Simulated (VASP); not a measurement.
# BN (P6_3/mmc) in VASP: notebook

The runs below take BN through single point, relaxation of shape and atoms at fixed volume, with PBE+D3(BJ).

All numbers are computed with VASP 6.6.1; they aren't measurements. Logs are shortened: lines on timing, memory, paths and dates and some standing lists are left out, and cuts for length are marked.

## 1. The cell of the first run

The structure is hexagonal, space group P6_3/mmc (No. 194). The conventional cell has a = 2.498 Å, b = 2.498 Å, c = 6.065 Å, α = 90.00°, β = 90.00°, γ = 120.00°. Within 1.9 Å of B (site symmetry -6m2) lie 3 N at 1.44 Å. Within 1.9 Å of N (site symmetry -6m2) lie 3 B at 1.44 Å.

## 2. Single point, PBE+D3(BJ) (8.19 Å³/atom)

The input, INCAR:

```
SYSTEM = BN
  ALGO = Normal
  EDIFF = 1E-6
  ENCUT = 600
  GGA = PE
  GGA_COMPAT = .False.
  ISIF = 2
  ISMEAR = 0
  IVDW = 12
  LASPH = .True.
  LCHARG = .False.
  LREAL = .False.
  LWAVE = .False.
  NBANDS = 16
  NELM = 120
  PREC = Accurate
  SIGMA = 0.02
```

The input, KPOINTS:

```
k-points
0
Gamma
  12 12 4
  0 0 0
```

The input, POSCAR:

```
BN
1.0
    2.4976213122      0.0000000000      0.0000000000
   -1.2488106561      2.1630035054      0.0000000000
    0.0000000000      0.0000000000      6.0651174416
B N
2 2
Direct
    0.3333333333      0.6666666667      0.2500000000
    0.6666666667      0.3333333333      0.7500000000
    0.3333333333      0.6666666667      0.7500000000
    0.6666666667      0.3333333333      0.2500000000
```

Potentials or basis: VASP PAW PBE potentials, release 64 (B, N).

On the command line:

```console
cat potpaw_PBE.64/B/POTCAR potpaw_PBE.64/N/POTCAR > POTCAR
mpirun -np 1 vasp_std > vasp.out
```

OUTCAR:

```text
SYSTEM = BN
   EDIFF = 1E-6
   ENCUT = 600
   GGA = PE
   ISIF = 2
   ISMEAR = 0
   IVDW = 12
   LASPH = .True.
   LREAL = .False.
   NELM = 120
   PREC = Accurate
 IVDW          = 12

 ion  position               nearest neighbor table
   1  0.333  0.667  0.250-   4 1.44   4 1.44   4 1.44
   2  0.667  0.333  0.750-   3 1.44   3 1.44   3 1.44
   3  0.333  0.667  0.750-   2 1.44   2 1.44   2 1.44
   4  0.667  0.333  0.250-   1 1.44   1 1.44   1 1.44

  LATTYP: Found a hexagonal cell.
 ALAT       =     2.4976213122
 C/A-ratio  =     2.4283574984

  Lattice vectors:

 A1 = (   2.4976213122,   0.0000000000,   0.0000000000)
 A2 = (  -1.2488106561,   2.1630035054,   0.0000000000)
 A3 = (   0.0000000000,   0.0000000000,   6.0651174416)

Analysis of symmetry for initial positions (statically):
=====================================================================
 Subroutine PRICEL returns:
 Original cell was already a primitive cell.

 Routine SETGRP: Setting up the symmetry group for a
 hexagonal supercell.

 Subroutine GETGRP returns: Found 24 space group operations
 (whereof 12 operations were pure point group operations)
 out of a pool of 24 trial point group operations.

The static configuration has the point symmetry D_3d.
 The point group associated with its full space group is D_6h.

Analysis of symmetry for dynamics (positions and initial velocities):
=====================================================================
 Subroutine PRICEL returns:
 Original cell was already a primitive cell.

 Routine SETGRP: Setting up the symmetry group for a
 hexagonal supercell.

 Subroutine GETGRP returns: Found 24 space group operations
 (whereof 12 operations were pure point group operations)
 out of a pool of 24 trial point group operations.

The dynamic configuration has the point symmetry D_3d.
 The point group associated with its full space group is D_6h.

 Subroutine INISYM returns: Found 24 space group operations
 (whereof 12 operations are pure point group operations),
 and found     1 'primitive' translations

----------------------------------------------------------------------------------------

                                     Primitive cell

  volume of cell :      32.7660

  direct lattice vectors                    reciprocal lattice vectors
     2.497621312  0.000000000  0.000000000     0.400380953  0.231160051  0.000000000
    -1.248810656  2.163003505  0.000000000     0.000000000  0.462320101  0.000000000
     0.000000000  0.000000000  6.065117442     0.000000000  0.000000000  0.164877269

  length of vectors
     2.497621312  2.497621312  6.065117442     0.462320101  0.462320101  0.164877269

  position of ions in fractional coordinates (direct lattice)
     0.333333333  0.666666667  0.250000000
     0.666666667  0.333333333  0.750000000
     0.333333333  0.666666667  0.750000000
     0.666666667  0.333333333  0.250000000

  ion indices of the primitive-cell ions
   primitive index   ion index
                 1           1
                 2           2
                 3           3
                 4           4

----------------------------------------------------------------------------------------

 KPOINTS: k-points

Automatic generation of k-mesh.
 Grid dimensions read from file:
 generate k-points for:   12   12    4

 Generating k-lattice:

  Cartesian coordinates                     Fractional coordinates (reciprocal lattice)
     0.033365079  0.019263338  0.000000000     0.083333333  0.000000000  0.000000000
     0.000000000  0.038526675  0.000000000     0.000000000  0.083333333  0.000000000
     0.000000000  0.000000000  0.041219317     0.000000000  0.000000000  0.250000000

  Length of vectors
     0.038526675  0.038526675  0.041219317

  Shift w.r.t. Gamma in fractional coordinates (k-lattice)
     0.000000000  0.000000000  0.000000000

 Subroutine IBZKPT returns following result:
 ===========================================

 Found     57 irreducible k-points:

 Following reciprocal coordinates:
            Coordinates               Weight
  0.000000  0.000000  0.000000      1.000000
  0.083333 -0.000000  0.000000      6.000000
  0.166667 -0.000000  0.000000      6.000000
  0.250000 -0.000000  0.000000      6.000000
  0.333333 -0.000000  0.000000      6.000000
  0.416667 -0.000000  0.000000      6.000000
[... 16 lines left out ...]
  0.250000 -0.000000  0.250000     12.000000
  0.333333 -0.000000  0.250000     12.000000
 [... further k-points ...]
   k-points           NKPTS =     57   k-points in BZ     NKDIM =     57   number of bands    NBANDS=     16
   number of dos      NEDOS =    301   number of ions     NIONS =      4
   total plane-waves  NPLWV =  19200
   dimension x,y,z NGX =    20 NGY =   20 NGZ =   48
   dimension x,y,z NGXF=    40 NGYF=   40 NGZF=   96
   ions per type =               2   2
   NGX,Y,Z   is equivalent  to a cutoff of  13.31, 13.31, 13.16 a.u.
   NGXF,Y,Z  is equivalent  to a cutoff of  26.62, 26.62, 26.31 a.u.
 SYSTEM =  BN
   PREC   = accura    normal or accurate (medium, high low for compatibility)
   ISTART =      0    job   : 0-new  1-cont  2-samecut
   ICHARG =      2    charge: 1-file 2-atom 10-const
   ISPIN  =      1    spin polarized calculation?
   LNONCOLLINEAR =      F non collinear calculations
   LSORBIT =      F    spin-orbit coupling
   LASPH  =      T    aspherical Exc in radial PAW
   ENCUT  =  600.0 eV  44.10 Ry    6.64 a.u.   4.99  4.99 12.11*2*pi/ulx,y,z
   NELM   =    120;   NELMIN=  2; NELMDL= -5     # of ELM steps
   EDIFF  = 0.1E-05   stopping-criterion for ELM
   LREAL  =      F    real-space projection
   EDIFFG = 0.1E-04   stopping-criterion for IOM
   NSW    =      0    number of steps for IOM
   IBRION =     -1    ionic relax: 0-MD 1-quasi-New 2-CG
   NFREE  =      0    steps in history (QN), initial steepest desc. (CG)
   ISIF   =      2    stress and relaxation
   ISYM   =      2    0-nonsym 1-usesym 2-fastsym
   POTIM  = 0.5000    time-step for ionic-motion
   TEBEG  =    0.0;   TEEND  =   0.0 temperature during run
   PSTRESS=    0.0 pullay stress
   NELECT =      16.0000    total number of electrons
   NUPDOWN=      -1.0000    fix difference up-down
   EMIN   =  10.00;   EMAX   =-10.00  energy-range for DOS
   EFERMI =   0.00;   METHOD = LEGACY
   ISMEAR =     0;   SIGMA  =   0.02  broadening in eV -4-tet -1-fermi 0-gaus
   EFERMI_NEDOS =   21; number of points for ismear=-14 and -15
   IALGO  =     38    algorithm
   IMIX   =      4    mixing-type and parameters
     AMIX     =   0.40;   BMIX     =  1.00
     AMIX_MAG =   1.60;   BMIX_MAG =  1.00
  volume/ion in A,a.u.               =       8.19        55.28
  Fermi-wavevector in a.u.,A,eV,Ry     =   1.289161  2.436161 22.612012  1.661936
  Thomas-Fermi vector in A             =   2.421071
   LORBIT       =      0    0 simple, 1 ext, 2 COOP (PROOUT), +10 PAW based schemes
   GGA     = PE    functional components
   LHFCALC =     F    Hartree Fock is set to
   AEXX    =    0.0000 exact exchange contribution
   IVDW    =    12    specifies the selected vdW correction
   LEPSILON=     F    determine dielectric tensor
   LRPA    =     F    only Hartree local field effects (RPA)
 non-spin polarized calculation
 Gauss-broadening in eV      SIGMA  =   0.02
  energy-cutoff  :      600.00
  volume of cell :       32.77
 maximum number of plane-waves:      1125
 NGX is ok and might be reduce to    20

 number of electron      16.0000000 magnetization

 Free energy of the ion-electron system (eV)
  ---------------------------------------------------
  ext. energy  EPLUGINS =         0.00000000
  ---------------------------------------------------
  free energy    TOTEN  =       -35.05556462 eV

  energy without entropy =      -35.05556462  energy(sigma->0) =      -35.05556462

 E-fermi :   3.2921     XC(G=0): -10.6852

 val. band max:        3.1591639349   @ k =   0.3333   0.2500   0.0000
 cond. band min:       7.2675995087   @ k =   0.5000  -0.0000   0.0000
 fundamental gap:      4.1084355739
 Fermi energy:         3.2921204785

 k-point     1 :       0.0000    0.0000    0.0000
  band No.  band energies     occupation
      1     -14.9038      2.00000
      2     -14.3380      2.00000
      3      -3.6329      2.00000
      4      -0.4169      2.00000
      5       1.7411      2.00000
      6       1.7411      2.00000
[... 8 lines left out ...]
     15      15.7969      0.00000
     16      16.2153      0.00000

 k-point     2 :       0.0833   -0.0000    0.0000
  band No.  band energies     occupation
      1     -14.7654      2.00000
      2     -14.2075      2.00000
      3      -3.4437      2.00000
      4      -0.2540      2.00000
      5       1.1770      2.00000
      6       1.2669      2.00000
[... 8 lines left out ...]
     15      15.6640      0.00000
     16      16.2580      0.00000

 k-point     3 :       0.1667   -0.0000    0.0000
  band No.  band energies     occupation
      1     -14.3569      2.00000
      2     -13.8237      2.00000
      3      -2.8826      2.00000
      4      -0.2546      2.00000
      5      -0.1420      2.00000
      6       0.2231      2.00000
[... 8 lines left out ...]
     15      17.0797      0.00000
     16      17.3544      0.00000

 k-point     4 :       0.2500   -0.0000    0.0000
  band No.  band energies     occupation
      1     -13.7040      2.00000
      2     -13.2153      2.00000
      3      -2.0738      2.00000
      4      -1.9734      2.00000
      5      -1.9214      2.00000
      6       0.0879      2.00000
[... 8 lines left out ...]
     15      19.1555      0.00000
     16      19.3633      0.00000
[... 324 lines left out ...]
 k-point    22 :       0.1667   -0.0000    0.2500
  band No.  band energies     occupation
      1     -14.2855      2.00000
      2     -13.9094      2.00000
      3      -2.5161      2.00000
      4      -0.4509      2.00000
      5      -0.2272      2.00000
      6      -0.0597      2.00000
[... 8 lines left out ...]
     15      16.8857      0.00000
     16      17.0444      0.00000

 k-point    23 :       0.2500   -0.0000    0.2500
  band No.  band energies     occupation
      1     -13.6380      2.00000
      2     -13.2931      2.00000
      3      -2.1085      2.00000
      4      -1.9593      2.00000
      5      -1.5542      2.00000
      6       0.1063      2.00000
[... 8 lines left out ...]
     15      19.1819      0.00000
     16      19.3283      0.00000

 k-point    24 :       0.3333   -0.0000    0.2500
  band No.  band energies     occupation
      1     -12.8142      2.00000
      2     -12.5212      2.00000
      3      -3.8669      2.00000
      4      -3.7341      2.00000
      5      -0.5289      2.00000
      6      -0.4316      2.00000
[... 8 lines left out ...]
     15      20.4930      0.00000
     16      21.7357      0.00000

 [... further k-points ...]

------------------------ aborting loop because EDIFF is reached ----------------------------------------

 Edisp (eV)   -0.63240

 E8    (eV) :    -0.1870

  FORCE on cell =-STRESS in cart. coord.  units (eV):
  Direction    XX          YY          ZZ          XY          YZ          ZX
  --------------------------------------------------------------------------------------
  -------------------------------------------------------------------------------------
  Total       0.83944     0.83944     0.78812     0.00000    -0.00000     0.00000
  in kB      41.04641    41.04641    38.53704     0.00000    -0.00000     0.00000
  external pressure =       40.21 kB  Pullay stress =        0.00 kB

 VOLUME and BASIS-vectors are now :
 -----------------------------------------------------------------------------
  energy-cutoff  :      600.00
  volume of cell :       32.77
      direct lattice vectors                 reciprocal lattice vectors
     2.497621312  0.000000000  0.000000000     0.400380953  0.231160051  0.000000000
    -1.248810656  2.163003505  0.000000000     0.000000000  0.462320101  0.000000000
     0.000000000  0.000000000  6.065117442     0.000000000  0.000000000  0.164877269

 POSITION                                       TOTAL-FORCE (eV/Angst)
 -----------------------------------------------------------------------------------
     -0.00000      1.44200      1.51628         0.000000     -0.000000      0.000000
      1.24881      0.72100      4.54884        -0.000000     -0.000000      0.000000
     -0.00000      1.44200      4.54884         0.000000      0.000000      0.000000
      1.24881      0.72100      1.51628         0.000000     -0.000000      0.000000
 -----------------------------------------------------------------------------------
    total drift:                                0.000000     -0.000000      0.000000

  FREE ENERGIE OF THE ION-ELECTRON SYSTEM (eV)
  ---------------------------------------------------
  free  energy   TOTEN  =       -35.6879641277 eV

  energy  without entropy=      -35.6879641277  energy(sigma->0) =      -35.68796413
```

It took 41 s on 1 thread of Intel Xeon 8481C, shared host; peak memory 0.17 GiB.

Results:

| Item | Value |
| --- | --- |
| Free energy | -35.6880 eV |
| Pressure | 4.0 GPa |
| Band gap on the k mesh | 4.11 eV (least direct gap 4.41 eV) |
| Dispersion energy per atom | -0.158 eV |

Caveat: the cell stands under pressure.

## 3. Relaxation of shape and atoms at fixed volume, PBE+D3(BJ) (9.27 Å³/atom)

This run uses another cell than the first one, of 9.27 Å³/atom.

The input, INCAR:

```
ALGO = Normal ; EDIFF = 1E-7
EDIFFG = -0.01 ; ENCUT = 600
GGA = PE ; GGA_COMPAT = F
IBRION = 2 ; ISIF = 4
ISMEAR = 0 ; IVDW = 12
LASPH = T ; LCHARG = F
LREAL = F ; LWAVE = F
NELM = 120 ; NELMIN = 4
NSW = 50 ; PREC = Accurate
SIGMA = 0.02
```

The input, KPOINTS:

```
k-points
0
Gamma
  12 12 4
```

The input, POSCAR:

```
BN
1.0
    2.5313226499      0.0000000000      0.0000000000
   -1.2656613250      2.1921897200      0.0000000000
    0.0000000000      0.0000000000      6.6833348366
B N
2 2
Direct
    0.3333333333      0.6666666667      0.2500000000
    0.6666666667      0.3333333333      0.7500000000
    0.3333333333      0.6666666667      0.7500000000
    0.6666666667      0.3333333333      0.2500000000
```

Potentials or basis: VASP PAW PBE potentials, release 64 (B, N).

On the command line:

```console
cat potpaw_PBE.64/B/POTCAR potpaw_PBE.64/N/POTCAR > POTCAR
mpirun -np 1 vasp_std > vasp.out
```

Wall time 48 s (1 thread of Intel Xeon 8481C, shared host); peak memory 0.18 GiB.

It converged, with:

```
Free energy                : -35.7224 eV
Energy gained by relaxing  : 5.0 meV/atom
Ionic steps                : 2
Pressure after relaxing    : -1.0 GPa
Band gap on the k mesh     : 4.30 eV (least direct gap 4.63 eV)
Dispersion energy per atom : -0.136 eV
```

Step by step:
```csv
step,energy change (eV),largest force (eV/Å),pressure (GPa),volume (Å³)
1,0.0000,0.0000,-6.91,37.09
2,-0.0201,0.0000,-0.96,37.09
```

Final structure:
```
CELL_PARAMETERS angstrom
2.50883 0.00000 0.00000
-1.25442 2.17271 0.00000
0.00000 0.00000 6.80370
ATOMIC_POSITIONS crystal
B 0.33333 0.66667 0.25000
B 0.66667 0.33333 0.75000
N 0.33333 0.66667 0.75000
N 0.66667 0.33333 0.25000
```

Levels at points of the mesh, in eV from the valence-band top:
```
           k point  band 6  band 7  band 8  band 9  band 10  band 11
(0.00, 0.00, 0.00)   -1.34   -1.31   -1.31    5.12    10.01    11.51
(0.50, 0.00, 0.00)   -4.08   -1.36   -0.48    4.30     5.53     9.46
(0.00, 0.00, 0.50)   -1.32   -1.32   -1.32    7.35     7.35    11.56
(0.50, 0.00, 0.50)   -4.11   -0.91   -0.91    4.73     4.73     9.84
```

A k mesh can miss the band edges.

(Part 1 of 2 ends here.)
